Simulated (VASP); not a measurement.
A run of VASP 6.6.1 is set up as follows.

File INCAR:

```
ALGO = Normal ; EDIFF = 1E-6
ENCUT = 500 ; GGA = PE
GGA_COMPAT = False ; ISIF = 2
ISMEAR = 1 ; LASPH = True
LCHARG = False ; LREAL = False
LWAVE = False ; NBANDS = 16
NELM = 120 ; PREC = Accurate
SIGMA = 0.1
```

File KPOINTS:

```
k-points
0
Gamma
  6 6 5
```

File POSCAR:

```
CaBr
1.0
    3.8193018215      0.0000000000      0.0000000000
   -1.9096509107      3.3076124021      0.0000000000
    0.0000000000      0.0000000000      4.2776701751
Ca Br
1 1
Direct
    0.0000000000      0.0000000000      0.0000000000
    0.3333333333      0.6666666667      0.5000000000
```

Potentials or basis: VASP PAW PBE potentials, release 64 (Ca_sv, Br).

Run with:

```sh
$ cat potpaw_PBE.64/Ca_sv/POTCAR potpaw_PBE.64/Br/POTCAR > POTCAR
$ mpirun -np 1 vasp_std > vasp.out
```

Task: Estimate the band gap on the k mesh.

Result: Zero (an odd number of electrons rules out a gap without spin polarisation).

Task: What does it give for the pressure?

Result: 2.1 GPa.

Caveat: an odd number of electrons without spin polarisation forces a metal; a magnetic or distorted state may lie lower.

The PBE single point behind this (2 atoms in its input) took 14 s of wall time on one MPI rank of Intel Xeon (Emerald Rapids). The host was shared, so the time is rough.
